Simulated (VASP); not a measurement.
# Ga3Se (Pm-3m) in VASP: single point with PBE-based screened hybrid with 35 % exact exchange

Aim: the single point of Ga3Se with PBE-based screened hybrid with 35 % exact exchange.

Program: VASP 6.6.1. These are calculated values, not measurements. Logs are shortened: lines on timing, memory, paths and dates and some standing lists are left out, and cuts for length are marked.

## Step 1: The cell of the first run

It takes space group Pm-3m (No. 221, cubic). The conventional cell has a = 4.432 Å, b = 4.432 Å, c = 4.432 Å, α = 90.00°, β = 90.00°, γ = 90.00°. Within 4.1 Å of Se (site symmetry m-3m) lie 12 Ga at 3.13 Å. Ga (site symmetry 4/mmm) has 4 Se at 3.13 Å and 8 Ga at 3.13 Å within 4.1 Å.

## Step 2: Single point, PBE-based screened hybrid with 35 % exact exchange

Input file POSCAR:

```
Ga3Se
1.0
    4.4324650000      0.0000000000      0.0000000000
    0.0000000000      4.4324650000      0.0000000000
    0.0000000000      0.0000000000      4.4324650000
Se Ga
1 3
Direct
    0.0000000000      0.0000000000      0.0000000000
    0.5000000000      0.5000000000      0.0000000000
    0.5000000000      0.0000000000      0.5000000000
    0.0000000000      0.5000000000      0.5000000000
```

Input file INCAR.step1:

```
SYSTEM = Ga3Se
PREC = Accurate
ENCUT = 520
EDIFF = 1E-5
ISMEAR = -1
SIGMA = 0.05
LREAL = .False.
LASPH = .True.
NELM = 100
ALGO = Normal
ISIF = 2
LWAVE = .True.
LCHARG = .False.
GGA = PE
NBANDS = 30
KPAR = 4
```

Input file INCAR.step2:

```
SYSTEM = Ga3Se
PREC = Accurate
ENCUT = 520
EDIFF = 1E-7
ISMEAR = -1
SIGMA = 0.05
LREAL = .False.
LASPH = .True.
NELM = 100
ALGO = Normal
ISIF = 2
LWAVE = .False.
LCHARG = .False.
GGA = PE
LHFCALC = .True.
AEXX = 0.35
HFSCREEN = 0.2078699
PRECFOCK = Normal
ISTART = 1
NBANDS = 30
KPAR = 4
```

Input file KPOINTS:

```
Automatic mesh
0
Gamma
  4 4 4
  0 0 0
```

Potentials or basis: VASP PAW PBE potentials, release 64 (Se, Ga_d).

Launch:

```
$ cat potpaw_PBE.64/Se/POTCAR potpaw_PBE.64/Ga_d/POTCAR > POTCAR
$ cp INCAR.step1 INCAR
$ mpirun -np 4 vasp_std > vasp.out
$ cp INCAR.step2 INCAR
$ mpirun -np 4 vasp_std > vasp.out
```

OUTCAR:

```text
SYSTEM = Ga3Se
   PREC = Accurate
   ENCUT = 520
   EDIFF = 1E-7
   ISMEAR = -1
   LREAL = .False.
   LASPH = .True.
   NELM = 100
   ISIF = 2
   GGA = PE
   LHFCALC = .True.
   AEXX = 0.35
   HFSCREEN = 0.2078699
   PRECFOCK = Normal
   ISTART = 1

 ion  position               nearest neighbor table
   1  0.000  0.000  0.000-
   2  0.500  0.500  0.000-
   3  0.500  0.000  0.500-
   4  0.000  0.500  0.500-

  LATTYP: Found a simple cubic cell.
 ALAT       =     4.4324650000

  Lattice vectors:

 A1 = (   4.4324650000,   0.0000000000,   0.0000000000)
 A2 = (   0.0000000000,   4.4324650000,   0.0000000000)
 A3 = (   0.0000000000,   0.0000000000,   4.4324650000)

Analysis of symmetry for initial positions (statically):
=====================================================================
 Subroutine PRICEL returns:
 Original cell was already a primitive cell.

 Routine SETGRP: Setting up the symmetry group for a
 simple cubic supercell.

 Subroutine GETGRP returns: Found 48 space group operations
 (whereof 48 operations were pure point group operations)
 out of a pool of 48 trial point group operations.

The static configuration has the point symmetry O_h .

Analysis of symmetry for dynamics (positions and initial velocities):
=====================================================================
 Subroutine PRICEL returns:
 Original cell was already a primitive cell.

 Routine SETGRP: Setting up the symmetry group for a
 simple cubic supercell.

 Subroutine GETGRP returns: Found 48 space group operations
 (whereof 48 operations were pure point group operations)
 out of a pool of 48 trial point group operations.

The dynamic configuration has the point symmetry O_h .

 Subroutine INISYM returns: Found 48 space group operations
 (whereof 48 operations are pure point group operations),
 and found     1 'primitive' translations

----------------------------------------------------------------------------------------

                                     Primitive cell

  volume of cell :      87.0835

  direct lattice vectors                    reciprocal lattice vectors
     4.432465000  0.000000000  0.000000000     0.225608098  0.000000000  0.000000000
     0.000000000  4.432465000  0.000000000     0.000000000  0.225608098  0.000000000
     0.000000000  0.000000000  4.432465000     0.000000000  0.000000000  0.225608098

  length of vectors
     4.432465000  4.432465000  4.432465000     0.225608098  0.225608098  0.225608098

  position of ions in fractional coordinates (direct lattice)
     0.000000000  0.000000000  0.000000000
     0.500000000  0.500000000  0.000000000
     0.500000000  0.000000000  0.500000000
     0.000000000  0.500000000  0.500000000

  ion indices of the primitive-cell ions
   primitive index   ion index
                 1           1
                 2           2
                 3           3
                 4           4

----------------------------------------------------------------------------------------

 KPOINTS: Automatic mesh

Automatic generation of k-mesh.
 Grid dimensions read from file:
 generate k-points for:    4    4    4

 Generating k-lattice:

  Cartesian coordinates                     Fractional coordinates (reciprocal lattice)
     0.056402025  0.000000000  0.000000000     0.250000000  0.000000000  0.000000000
     0.000000000  0.056402025  0.000000000     0.000000000  0.250000000  0.000000000
     0.000000000  0.000000000  0.056402025     0.000000000  0.000000000  0.250000000

  Length of vectors
     0.056402025  0.056402025  0.056402025

  Shift w.r.t. Gamma in fractional coordinates (k-lattice)
     0.000000000  0.000000000  0.000000000

 Subroutine IBZKPT returns following result:
 ===========================================

 Found     10 irreducible k-points:

 Following reciprocal coordinates:
            Coordinates               Weight
  0.000000  0.000000  0.000000      1.000000
  0.250000  0.000000  0.000000      6.000000
  0.500000  0.000000  0.000000      3.000000
  0.250000  0.250000  0.000000     12.000000
  0.500000  0.250000  0.000000     12.000000
  0.500000  0.500000  0.000000      3.000000
  0.250000  0.250000  0.250000      8.000000
  0.500000  0.250000  0.250000     12.000000
  0.500000  0.500000  0.250000      6.000000
  0.500000  0.500000  0.500000      1.000000
   k-points           NKPTS =     10   k-points in BZ     NKDIM =     64   number of bands    NBANDS=     30
   number of dos      NEDOS =    301   number of ions     NIONS =      4
   total plane-waves  NPLWV =  46656
   dimension x,y,z NGX =    36 NGY =   36 NGZ =   36
   dimension x,y,z NGXF=    72 NGYF=   72 NGZF=   72
   ions per type =               1   3
   NGX,Y,Z   is equivalent  to a cutoff of  13.50, 13.50, 13.50 a.u.
   NGXF,Y,Z  is equivalent  to a cutoff of  27.00, 27.00, 27.00 a.u.
 SYSTEM =  Ga3Se
   PREC   = accura    normal or accurate (medium, high low for compatibility)
   ISTART =      1    job   : 0-new  1-cont  2-samecut
   ICHARG =      0    charge: 1-file 2-atom 10-const
   ISPIN  =      1    spin polarized calculation?
   LNONCOLLINEAR =      F non collinear calculations
   LSORBIT =      F    spin-orbit coupling
   LASPH  =      T    aspherical Exc in radial PAW
   ENCUT  =  520.0 eV  38.22 Ry    6.18 a.u.   8.24  8.24  8.24*2*pi/ulx,y,z
   NELM   =    100;   NELMIN=  2; NELMDL=  0     # of ELM steps
   EDIFF  = 0.1E-06   stopping-criterion for ELM
   LREAL  =      F    real-space projection
   EDIFFG = 0.1E-05   stopping-criterion for IOM
   NSW    =      0    number of steps for IOM
   IBRION =     -1    ionic relax: 0-MD 1-quasi-New 2-CG
   NFREE  =      0    steps in history (QN), initial steepest desc. (CG)
   ISIF   =      2    stress and relaxation
   ISYM   =      3    0-nonsym 1-usesym 2-fastsym
   POTIM  = 0.5000    time-step for ionic-motion
   TEBEG  =    0.0;   TEEND  =   0.0 temperature during run
   PSTRESS=    0.0 pullay stress
   NELECT =      45.0000    total number of electrons
   NUPDOWN=      -1.0000    fix difference up-down
   EMIN   =  10.00;   EMAX   =-10.00  energy-range for DOS
   EFERMI =   0.00;   METHOD = LEGACY
   ISMEAR =    -1;   SIGMA  =   0.05  broadening in eV -4-tet -1-fermi 0-gaus
   EFERMI_NEDOS =   21; number of points for ismear=-14 and -15
   IALGO  =     38    algorithm
   IMIX   =      1    mixing-type and parameters
     AMIX     =   0.40;   BMIX     =  1.00
     AMIX_MAG =   1.60;   BMIX_MAG =  1.00
  volume/ion in A,a.u.               =      21.77       146.92
  Fermi-wavevector in a.u.,A,eV,Ry     =   1.313713  2.482557 23.481488  1.725841
  Thomas-Fermi vector in A             =   2.444016
   LORBIT       =      0    0 simple, 1 ext, 2 COOP (PROOUT), +10 PAW based schemes
   GGA     = PE    functional components
   LHFCALC =     T    Hartree Fock is set to
   PRECFOCK=normal    Normal, Fast or Accurate (Low or Medium for compatibility)
   ENCUT4O =  -1.0   cutoff for four orbital integrals eV
   NKREDX  =     1    reduce k-point grid by
   NKREDY  =     1    reduce k-point grid by
   NKREDZ  =     1    reduce k-point grid by
   AEXX    =    0.3500 exact exchange contribution
   HFSCREEN=    0.2079 screening length (either q_TF or 0.3 A-1)
   HFSCREENC=   0.2079 screening length for correlation (either q_TF or 0.3 A-1)
   ENCUTFOCK=  -1.0 apply spherical cutoff to Coloumb kernel
   IVDW    =     0    specifies the selected vdW correction
   LEPSILON=     F    determine dielectric tensor
   LRPA    =     F    only Hartree local field effects (RPA)
 non-spin polarized calculation
  energy-cutoff  :      520.00
  volume of cell :       87.08
 maximum number of plane-waves:      2360
 NGX is ok and might be reduce to    36

 number of electron      44.9999944 magnetization

 Free energy of the ion-electron system (eV)
  ---------------------------------------------------
  ext. energy  EPLUGINS =         0.00000000
  ---------------------------------------------------
  free energy    TOTEN  =       -15.22325058 eV

  energy without entropy =      -15.21057856  energy(sigma->0) =      -15.21691457

 E-fermi :   4.6197     XC(G=0):  -7.7776

 val. band max:        4.5833952940   @ k =   0.5000   0.2500   0.2500
 cond. band min:       5.0022486552   @ k =   0.5000   0.2500   0.0000
 fundamental gap:      0.4188533613
 Fermi energy:         4.6196676760

 k-point     1 :       0.0000    0.0000    0.0000
  band No.  band energies     occupation
      1     -14.5603      2.00000
      2     -14.5601      2.00000
      3     -14.5601      2.00000
      4     -14.5601      2.00000
      5     -14.5134      2.00000
      6     -14.5134      2.00000
[... 22 lines left out ...]
     29      11.1377      0.00000
     30      12.4568      0.00000

 k-point     2 :       0.2500    0.0000    0.0000
  band No.  band energies     occupation
      1     -14.5539      2.00000
      2     -14.5337      2.00000
      3     -14.5326      2.00000
      4     -14.5326      2.00000
      5     -14.5097      2.00000
      6     -14.4948      2.00000
[... 22 lines left out ...]
     29      12.5792      0.00000
     30      12.9269      0.00000

 k-point     3 :       0.5000    0.0000    0.0000
  band No.  band energies     occupation
      1     -14.5467      2.00000
      2     -14.5113      2.00000
      3     -14.4881      2.00000
      4     -14.4881      2.00000
      5     -14.4852      2.00000
      6     -14.4665      2.00000
[... 22 lines left out ...]
     29      10.0644      0.00000
     30      11.7580      0.00000

 k-point     4 :       0.2500    0.2500    0.0000
  band No.  band energies     occupation
      1     -14.5359      2.00000
      2     -14.5317      2.00000
      3     -14.5168      2.00000
      4     -14.5036      2.00000
      5     -14.5002      2.00000
      6     -14.4830      2.00000
[... 154 lines left out ...]
     29      11.7829      0.00000
     30      12.0360      0.00000

 k-point     9 :       0.5000    0.5000    0.2500
  band No.  band energies     occupation
      1     -14.5609      2.00000
      2     -14.5077      2.00000
      3     -14.5077      2.00000
      4     -14.4957      2.00000
      5     -14.4866      2.00000
      6     -14.4864      2.00000
[... 22 lines left out ...]
     29      12.0152      0.00000
     30      13.8093      0.00000

 k-point    10 :       0.5000    0.5000    0.5000
  band No.  band energies     occupation
      1     -14.5908      2.00000
      2     -14.5078      2.00000
      3     -14.5078      2.00000
      4     -14.5078      2.00000
      5     -14.5058      2.00000
      6     -14.5058      2.00000
[... 22 lines left out ...]
     29      14.4885      0.00000
     30      14.4886      0.00000

------------------------ aborting loop because EDIFF is reached ----------------------------------------

  FORCE on cell =-STRESS in cart. coord.  units (eV):
  Direction    XX          YY          ZZ          XY          YZ          ZX
  --------------------------------------------------------------------------------------
  -------------------------------------------------------------------------------------
  Total       -0.5837928     -0.5837928     -0.5837928     -0.0000000     -0.0000000      0.0000000
  in kB      -10.7407186    -10.7407186    -10.7407186     -0.0000000     -0.0000000      0.0000000
  external PRESSURE =     -10.7407186 kB  Pullay stress =       0.0000000 kB

 VOLUME and BASIS-vectors are now :
 -----------------------------------------------------------------------------
  energy-cutoff  :      520.00
  volume of cell :       87.08
      direct lattice vectors                 reciprocal lattice vectors
     4.432465000  0.000000000  0.000000000     0.225608098  0.000000000  0.000000000
     0.000000000  4.432465000  0.000000000     0.000000000  0.225608098  0.000000000
     0.000000000  0.000000000  4.432465000     0.000000000  0.000000000  0.225608098

 POSITION                                       TOTAL-FORCE (eV/Angst)
 -----------------------------------------------------------------------------------
      0.00000      0.00000      0.00000         0.000000      0.000000      0.000000
      2.21623      2.21623      0.00000         0.000000      0.000000      0.000000
      2.21623      0.00000      2.21623         0.000000      0.000000      0.000000
      0.00000      2.21623      2.21623         0.000000      0.000000      0.000000
 -----------------------------------------------------------------------------------
    total drift:                                0.000002     -0.000002      0.000000

  FREE ENERGIE OF THE ION-ELECTRON SYSTEM (eV)
  ---------------------------------------------------
  free  energy   TOTEN  =       -15.2232505784 eV

  energy  without entropy=      -15.2105785551  energy(sigma->0) =      -15.21691457
```

Run time: 48 min. Hardware: 4 MPI ranks of Oxide Virtual Turin-like, shared host; peak memory 0.32 GiB.

What came out:

```yaml
Free_energy: -15.2233 eV
Pressure: -1.1 GPa
Band_gap_on_the_k_mesh: zero (an odd number of electrons rules out a gap without spin polarisation)
```

Levels at points of the mesh, in eV from the Fermi level:
| k point | band 20 | band 21 | band 22 | band 23 | band 24 | band 25 | band 26 | band 27 |
| --- | --- | --- | --- | --- | --- | --- | --- | --- |
| (0.00, 0.00, 0.00) | -4.57 | -3.22 | -3.22 | 1.93 | 1.93 | 1.93 | 5.24 | 5.24 |
| (0.50, 0.00, 0.00) | -3.55 | -2.40 | -1.53 | -0.21 | -0.21 | 1.48 | 4.68 | 4.94 |
| (0.50, 0.50, 0.00) | -2.85 | -0.97 | -0.97 | -0.69 | 1.66 | 2.04 | 2.04 | 2.14 |
| (0.50, 0.50, 0.50) | -5.91 | -5.91 | -5.91 | -4.24 | 4.74 | 4.74 | 4.74 | 9.76 |

Caveat: the PAW data sets were made with another functional, which shifts forces and pressure a little.

The gap in the log of VASP goes by the Fermi energy; the results here count the filled bands.